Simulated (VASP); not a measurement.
# Zn3S4 (P4/mmm) in VASP: single point with PBE

Aim: the single point of Zn3S4 with PBE.

Program: VASP 6.6.1. These are calculated values, not measurements. Logs are shortened: lines on timing, memory, paths and dates and some standing lists are left out, and cuts for length are marked.

### Step 1. The cell of the first run

It takes space group P4/mmm (No. 123, tetragonal). Conventional cell: a = 5.044 Å, b = 5.044 Å, c = 7.025 Å, α = 90.00°, β = 90.00°, γ = 90.00°. Zn (site symmetry mmm) has 2 Zn at 2.52 Å and 4 S at 2.74 Å within 3.3 Å. Zn (site symmetry 4/mmm) has 4 Zn at 2.52 Å and 2 S at 2.53 Å within 3.3 Å. Within 2.6 Å of S (site symmetry 4mm) lie 1 S at 1.96 Å and 1 Zn at 2.53 Å. Within 2.8 Å of S (site symmetry 4mm) lie 1 S at 2.14 Å and 4 Zn at 2.74 Å.

The cell was generated, and may not be a known phase.

### Step 2. Single point, PBE

File INCAR:

```
ALGO = Normal
EDIFF = 1E-6
ENCUT = 500
GGA = PE
GGA_COMPAT = F
ISIF = 2
ISMEAR = 0
LASPH = T
LCHARG = F
LREAL = F
LWAVE = F
NBANDS = 39
NELM = 120
PREC = Accurate
SIGMA = 0.2
```

File KPOINTS:

```
k-points
0
Gamma
  3 3 3
```

File POSCAR:

```
Zn3S4
1.0
    5.0435720862      0.0000000000      0.0000000000
    0.0000000000      5.0435720862      0.0000000000
    0.0000000000      0.0000000000      7.0252267443
Zn S
3 4
Direct
    0.0000000000      0.5000000000      0.5000000000
    0.5000000000      0.0000000000      0.5000000000
    0.5000000000      0.5000000000      0.5000000000
    0.5000000000      0.5000000000      0.8604839167
    0.5000000000      0.5000000000      0.1395160833
    0.0000000000      0.0000000000      0.6521078073
    0.0000000000      0.0000000000      0.3478921927
```

Potentials or basis: VASP PAW PBE potentials, release 64 (Zn, S).

On the command line:

```bash
cat potpaw_PBE.64/Zn/POTCAR potpaw_PBE.64/S/POTCAR > POTCAR
mpirun -np 1 vasp_std > vasp.out
```

OUTCAR:

```text
EDIFF = 1E-6
   ENCUT = 500
   GGA = PE
   ISIF = 2
   ISMEAR = 0
   LASPH = T
   LREAL = F
   NELM = 120
   PREC = Accurate

 ion  position               nearest neighbor table
   1  0.000  0.500  0.500-   3 2.52   3 2.52   7 2.74   6 2.74   7 2.74   6 2.74
   2  0.500  0.000  0.500-   3 2.52   3 2.52   7 2.74   6 2.74   6 2.74   7 2.74
   3  0.500  0.500  0.500-   1 2.52   2 2.52   2 2.52   1 2.52   4 2.53   5 2.53
   4  0.500  0.500  0.860-   5 1.96   3 2.53
   5  0.500  0.500  0.140-   4 1.96   3 2.53
   6  0.000  0.000  0.652-   7 2.14   2 2.74   1 2.74   1 2.74   2 2.74
   7  0.000  0.000  0.348-   6 2.14   2 2.74   1 2.74   1 2.74   2 2.74

  LATTYP: Found a simple tetragonal cell.
 ALAT       =     5.0435720862
 C/A-ratio  =     1.3929069763

  Lattice vectors:

 A1 = (   5.0435720862,   0.0000000000,   0.0000000000)
 A2 = (   0.0000000000,   5.0435720862,   0.0000000000)
 A3 = (   0.0000000000,   0.0000000000,   7.0252267443)

Analysis of symmetry for initial positions (statically):
=====================================================================
 Subroutine PRICEL returns:
 Original cell was already a primitive cell.

 Routine SETGRP: Setting up the symmetry group for a
 simple tetragonal supercell.

 Subroutine GETGRP returns: Found 16 space group operations
 (whereof 16 operations were pure point group operations)
 out of a pool of 16 trial point group operations.

The static configuration has the point symmetry D_4h.

Analysis of symmetry for dynamics (positions and initial velocities):
=====================================================================
 Subroutine PRICEL returns:
 Original cell was already a primitive cell.

 Routine SETGRP: Setting up the symmetry group for a
 simple tetragonal supercell.

 Subroutine GETGRP returns: Found 16 space group operations
 (whereof 16 operations were pure point group operations)
 out of a pool of 16 trial point group operations.

The dynamic configuration has the point symmetry D_4h.

 Subroutine INISYM returns: Found 16 space group operations
 (whereof 16 operations are pure point group operations),
 and found     1 'primitive' translations

----------------------------------------------------------------------------------------

                                     Primitive cell

  volume of cell :     178.7050

  direct lattice vectors                    reciprocal lattice vectors
     5.043572086  0.000000000  0.000000000     0.198272174  0.000000000  0.000000000
     0.000000000  5.043572086  0.000000000     0.000000000  0.198272174  0.000000000
     0.000000000  0.000000000  7.025226744     0.000000000  0.000000000  0.142344160

  length of vectors
     5.043572086  5.043572086  7.025226744     0.198272174  0.198272174  0.142344160

  position of ions in fractional coordinates (direct lattice)
     0.000000000  0.500000000  0.500000000
     0.500000000  0.000000000  0.500000000
     0.500000000  0.500000000  0.500000000
     0.500000000  0.500000000  0.860483917
     0.500000000  0.500000000  0.139516083
     0.000000000  0.000000000  0.652107807
     0.000000000  0.000000000  0.347892193

  ion indices of the primitive-cell ions
   primitive index   ion index
                 1           1
                 2           2
                 3           3
                 4           4
                 5           5
                 6           6
                 7           7

----------------------------------------------------------------------------------------

 KPOINTS: k-points

Automatic generation of k-mesh.
 Grid dimensions read from file:
 generate k-points for:    3    3    3

 Generating k-lattice:

  Cartesian coordinates                     Fractional coordinates (reciprocal lattice)
     0.066090725  0.000000000  0.000000000     0.333333333  0.000000000  0.000000000
     0.000000000  0.066090725  0.000000000     0.000000000  0.333333333  0.000000000
     0.000000000  0.000000000  0.047448053     0.000000000  0.000000000  0.333333333

  Length of vectors
     0.066090725  0.066090725  0.047448053

  Shift w.r.t. Gamma in fractional coordinates (k-lattice)
     0.000000000  0.000000000  0.000000000

 Subroutine IBZKPT returns following result:
 ===========================================

 Found      6 irreducible k-points:

 Following reciprocal coordinates:
            Coordinates               Weight
  0.000000  0.000000  0.000000      1.000000
  0.333333  0.000000  0.000000      4.000000
  0.333333  0.333333  0.000000      4.000000
  0.000000  0.000000  0.333333      2.000000
  0.333333  0.000000  0.333333      8.000000
  0.333333  0.333333  0.333333      8.000000
   k-points           NKPTS =      6   k-points in BZ     NKDIM =      6   number of bands    NBANDS=     39
   number of dos      NEDOS =    301   number of ions     NIONS =      7
   total plane-waves  NPLWV =  86400
   dimension x,y,z NGX =    40 NGY =   40 NGZ =   54
   dimension x,y,z NGXF=    80 NGYF=   80 NGZF=  108
   ions per type =               3   4
   NGX,Y,Z   is equivalent  to a cutoff of  13.18, 13.18, 12.78 a.u.
   NGXF,Y,Z  is equivalent  to a cutoff of  26.37, 26.37, 25.56 a.u.
 SYSTEM =  unknown system
   PREC   = accura    normal or accurate (medium, high low for compatibility)
   ISTART =      0    job   : 0-new  1-cont  2-samecut
   ICHARG =      2    charge: 1-file 2-atom 10-const
   ISPIN  =      1    spin polarized calculation?
   LNONCOLLINEAR =      F non collinear calculations
   LSORBIT =      F    spin-orbit coupling
   LASPH  =      T    aspherical Exc in radial PAW
   ENCUT  =  500.0 eV  36.75 Ry    6.06 a.u.   9.20  9.20 12.81*2*pi/ulx,y,z
   NELM   =    120;   NELMIN=  2; NELMDL= -5     # of ELM steps
   EDIFF  = 0.1E-05   stopping-criterion for ELM
   LREAL  =      F    real-space projection
   EDIFFG = 0.1E-04   stopping-criterion for IOM
   NSW    =      0    number of steps for IOM
   IBRION =     -1    ionic relax: 0-MD 1-quasi-New 2-CG
   NFREE  =      0    steps in history (QN), initial steepest desc. (CG)
   ISIF   =      2    stress and relaxation
   ISYM   =      2    0-nonsym 1-usesym 2-fastsym
   POTIM  = 0.5000    time-step for ionic-motion
   TEBEG  =    0.0;   TEEND  =   0.0 temperature during run
   PSTRESS=    0.0 pullay stress
   NELECT =      60.0000    total number of electrons
   NUPDOWN=      -1.0000    fix difference up-down
   EMIN   =  10.00;   EMAX   =-10.00  energy-range for DOS
   EFERMI =   0.00;   METHOD = LEGACY
   ISMEAR =     0;   SIGMA  =   0.20  broadening in eV -4-tet -1-fermi 0-gaus
   EFERMI_NEDOS =   21; number of points for ismear=-14 and -15
   IALGO  =     38    algorithm
   IMIX   =      4    mixing-type and parameters
     AMIX     =   0.40;   BMIX     =  1.00
     AMIX_MAG =   1.60;   BMIX_MAG =  1.00
  volume/ion in A,a.u.               =      25.53       172.28
  Fermi-wavevector in a.u.,A,eV,Ry     =   1.137836  2.150198 17.615063  1.294671
  Thomas-Fermi vector in A             =   2.274541
   LORBIT       =      0    0 simple, 1 ext, 2 COOP (PROOUT), +10 PAW based schemes
   GGA     = PE    functional components
   LHFCALC =     F    Hartree Fock is set to
   AEXX    =    0.0000 exact exchange contribution
   IVDW    =     0    specifies the selected vdW correction
   LEPSILON=     F    determine dielectric tensor
   LRPA    =     F    only Hartree local field effects (RPA)
 non-spin polarized calculation
 Gauss-broadening in eV      SIGMA  =   0.20
  energy-cutoff  :      500.00
  volume of cell :      178.71
 maximum number of plane-waves:      4550
 NGX is ok and might be reduce to    40

 number of electron      60.0000008 magnetization

 Free energy of the ion-electron system (eV)
  ---------------------------------------------------
  ext. energy  EPLUGINS =         0.00000000
  ---------------------------------------------------
  free energy    TOTEN  =       -17.41653983 eV

  energy without entropy =      -17.33396373  energy(sigma->0) =      -17.37525178

 E-fermi :   1.1374     XC(G=0):  -8.3373

 val. band max:        1.1307725145   @ k =   0.3333   0.3333   0.0000
 cond. band min:       1.3339022087   @ k =   0.3333   0.0000   0.3333
 fundamental gap:      0.2031296943
 Fermi energy:         1.1373912045

 k-point     1 :       0.0000    0.0000    0.0000
  band No.  band energies     occupation
      1     -14.0159      2.00000
      2     -13.5792      2.00000
      3      -9.7287      2.00000
      4      -9.0918      2.00000
      5      -6.4832      2.00000
      6      -6.4745      2.00000
[... 31 lines left out ...]
     38       6.1008      0.00000
     39       6.7973      0.00000

 k-point     2 :       0.3333    0.0000    0.0000
  band No.  band energies     occupation
      1     -13.9785      2.00000
      2     -13.5503      2.00000
      3      -9.5923      2.00000
      4      -9.2626      2.00000
      5      -6.5037      2.00000
      6      -6.2418      2.00000
[... 31 lines left out ...]
     38       7.1343      0.00000
     39       7.2218      0.00000

 k-point     3 :       0.3333    0.3333    0.0000
  band No.  band energies     occupation
      1     -13.9628      2.00000
      2     -13.5004      2.00000
      3      -9.5289      2.00000
      4      -9.3280      2.00000
      5      -6.2297      2.00000
      6      -6.1797      2.00000
[... 31 lines left out ...]
     38       7.4008      0.00000
     39       7.4271      0.00000

 k-point     4 :       0.0000    0.0000    0.3333
  band No.  band energies     occupation
      1     -13.9734      2.00000
      2     -13.6137      2.00000
      3      -9.6802      2.00000
      4      -9.3695      2.00000
      5      -6.4832      2.00000
      6      -6.4576      2.00000
[... 31 lines left out ...]
     38       6.3006      0.00000
     39       7.7926      0.00000

 k-point     5 :       0.3333    0.0000    0.3333
  band No.  band energies     occupation
      1     -13.9556      2.00000
      2     -13.5576      2.00000
      3      -9.6245      2.00000
      4      -9.4551      2.00000
      5      -6.4853      2.00000
      6      -6.1408      2.00000
[... 31 lines left out ...]
     38       7.1274      0.00000
     39       7.6233      0.00000

 k-point     6 :       0.3333    0.3333    0.3333
  band No.  band energies     occupation
      1     -13.9456      2.00000
      2     -13.5007      2.00000
      3      -9.5769      2.00000
      4      -9.4869      2.00000
      5      -6.1796      2.00000
      6      -6.1269      2.00000
[... 31 lines left out ...]
     38       6.8355      0.00000
     39       7.6217      0.00000

------------------------ aborting loop because EDIFF is reached ----------------------------------------

  FORCE on cell =-STRESS in cart. coord.  units (eV):
  Direction    XX          YY          ZZ          XY          YZ          ZX
  --------------------------------------------------------------------------------------
  -------------------------------------------------------------------------------------
  Total        0.0255133      0.0255133     -0.4298426      0.0000000     -0.0000000      0.0000000
  in kB        0.2287387      0.2287387     -3.8537476      0.0000000     -0.0000000      0.0000000
  external PRESSURE =      -1.1320901 kB  Pullay stress =       0.0000000 kB

 VOLUME and BASIS-vectors are now :
 -----------------------------------------------------------------------------
  energy-cutoff  :      500.00
  volume of cell :      178.71
      direct lattice vectors                 reciprocal lattice vectors
     5.043572086  0.000000000  0.000000000     0.198272174  0.000000000  0.000000000
     0.000000000  5.043572086  0.000000000     0.000000000  0.198272174  0.000000000
     0.000000000  0.000000000  7.025226744     0.000000000  0.000000000  0.142344160

 POSITION                                       TOTAL-FORCE (eV/Angst)
 -----------------------------------------------------------------------------------
      0.00000      2.52179      3.51261         0.000000      0.000000      0.000000
      2.52179      0.00000      3.51261         0.000000      0.000000      0.000000
      2.52179      2.52179      3.51261         0.000000      0.000000      0.000000
      2.52179      2.52179      6.04509         0.000000     -0.000000      0.189867
      2.52179      2.52179      0.98013         0.000000     -0.000000     -0.189867
      0.00000      0.00000      4.58121        -0.000000      0.000000     -0.093091
      0.00000      0.00000      2.44402        -0.000000      0.000000      0.093091
 -----------------------------------------------------------------------------------
    total drift:                               -0.000000      0.000000     -0.000000

  FREE ENERGIE OF THE ION-ELECTRON SYSTEM (eV)
  ---------------------------------------------------
  free  energy   TOTEN  =       -17.4165398272 eV

  energy  without entropy=      -17.3339637296  energy(sigma->0) =      -17.37525178
```

It took 55 s on 1 thread of Intel Xeon (Emerald Rapids), shared host; peak memory 0.28 GiB.

Results:

```yaml
Free_energy: -17.4165 eV
Pressure: -0.1 GPa
Largest_force: 0.190 eV/Å
Band_gap_on_the_k_mesh: zero (bands 30 and 31 overlap by 0.49 eV)
```

Forces on the atoms (eV/Å):
```
Zn   0.000  0.000  0.000
Zn   0.000  0.000  0.000
Zn   0.000  0.000  0.000
S    0.000  0.000  0.190
S    0.000  0.000 -0.190
S    0.000  0.000 -0.093
S    0.000  0.000  0.093
```

Caveat: the k points lie up to 0.42 Å⁻¹ apart; semilocal functionals underestimate gaps, and a narrow one can read as zero.

The gap in the log of VASP goes by the Fermi energy; the results here count the filled bands.